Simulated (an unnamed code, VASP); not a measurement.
# Lu2B3Os7 in VASP and in the unnamed code

```
CELL_PARAMETERS angstrom
5.45500 0.00000 0.00000
-2.72750 4.72417 0.00000
0.00000 0.00000 6.12800
ATOMIC_POSITIONS crystal
Lu 0.00000 0.00000 0.00000
Lu 0.00000 0.00000 0.50000
Os 0.33333 0.66667 0.00000
Os 0.50000 0.00000 0.25000
Os 0.50000 0.50000 0.25000
Os 0.00000 0.50000 0.25000
Os 0.50000 0.00000 0.75000
Os 0.50000 0.50000 0.75000
Os 0.00000 0.50000 0.75000
B 0.66667 0.33333 0.00000
B 0.33333 0.66667 0.50000
B 0.66667 0.33333 0.50000
```

Alike in both runs: task single point; functional LDA; k mesh 3 × 3 × 3; occupations methfessel-paxton of order 1, width 0.1 eV; no spin polarisation.

|  | VASP | unnamed code |
| --- | --- | --- |
| version | VASP 6.6.1 | unnamed code |
| potentials or method | VASP PAW PBE potentials, release 64 (Lu, Os, B), cutoff 520 eV | plane waves, PAW |
| valence electrons in the cell | 115 | 171 |

The unnamed code gave:

| Item | Value |
| --- | --- |
| gap on the k mesh at the Fermi level (eV) | none |
| rms of the force components (eV/Å) | 3.188 |

Q: What did VASP give for the same quantities?

A: gap on the k mesh at the Fermi level (eV): none; rms of the force components (eV/Å): 3.232.

VASP's potentials were made for PBE, not for LDA. LDA's correlation is that of Perdew and Zunger in VASP and of Perdew and Wang (1992) in the unnamed code. A gap of «none» marks a metal or a gap that the smearing closes. VASP's potentials hold 115 valence electrons a cell and the unnamed code's 171, so a difference there can come from the potentials and not from the codes.

The k mesh is coarse, so the values compare programs but aren't converged. Neither program's run includes spin-orbit coupling.
